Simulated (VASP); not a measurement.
Input of a VASP 6.6.1 run:

The input POSCAR:

```
SiC
1.0
    0.0000000000      2.1780523510      2.1780523510
    2.1780523510      0.0000000000      2.1780523510
    2.1780523510      2.1780523510      0.0000000000
Si C
1 1
Direct
    0.0000000000      0.0000000000      0.0000000000
    0.2500000000      0.2500000000      0.2500000000
```

File INCAR.step1:

```
SYSTEM = SiC
  PREC = Accurate
  ENCUT = 520
  EDIFF = 1E-5
  ISMEAR = 0
  SIGMA = 0.01
  LREAL = .FALSE.
  LASPH = .TRUE.
  NELM = 80
  ALGO = Normal
  ISIF = 2
  LWAVE = .TRUE.
  LCHARG = .FALSE.
  GGA = PE
  NBANDS = 11
```

INCAR.step2

```
SYSTEM = SiC
  PREC = Accurate
  ENCUT = 520
  EDIFF = 1E-6
  ISMEAR = 0
  SIGMA = 0.01
  LREAL = .FALSE.
  LASPH = .TRUE.
  NELM = 80
  ALGO = Normal
  ISIF = 2
  LWAVE = .FALSE.
  LCHARG = .FALSE.
  GGA = PE
  LHFCALC = .TRUE.
  AEXX = 0.25
  PRECFOCK = Normal
  ISTART = 1
  NBANDS = 11
```

The input KPOINTS:

```
regular mesh
0
G
  6 6 6
  0 0 0
```

Potentials or basis: VASP PAW PBE potentials, release 64 (Si, C).

The run is started by

```console
$ cat potpaw_PBE.64/Si/POTCAR potpaw_PBE.64/C/POTCAR > POTCAR
$ cp INCAR.step1 INCAR
$ mpirun -np 1 vasp_std > vasp.out
$ cp INCAR.step2 INCAR
$ mpirun -np 1 vasp_std > vasp.out
```

(1) What does it give for the pressure?

(2) What does it give for the band gap on the k mesh?

## Answers

(1) -1.7 GPa.

(2) 2.98 eV (least direct gap 6.50 eV).

Caveat: the PAW data sets were made with another functional, which shifts forces and pressure a little.

The PBE0 single point behind this (2 atoms in its input) took 8.4 min on one MPI rank of Intel Xeon Platinum 8375C (Ice Lake). The host was shared, so the time is rough.
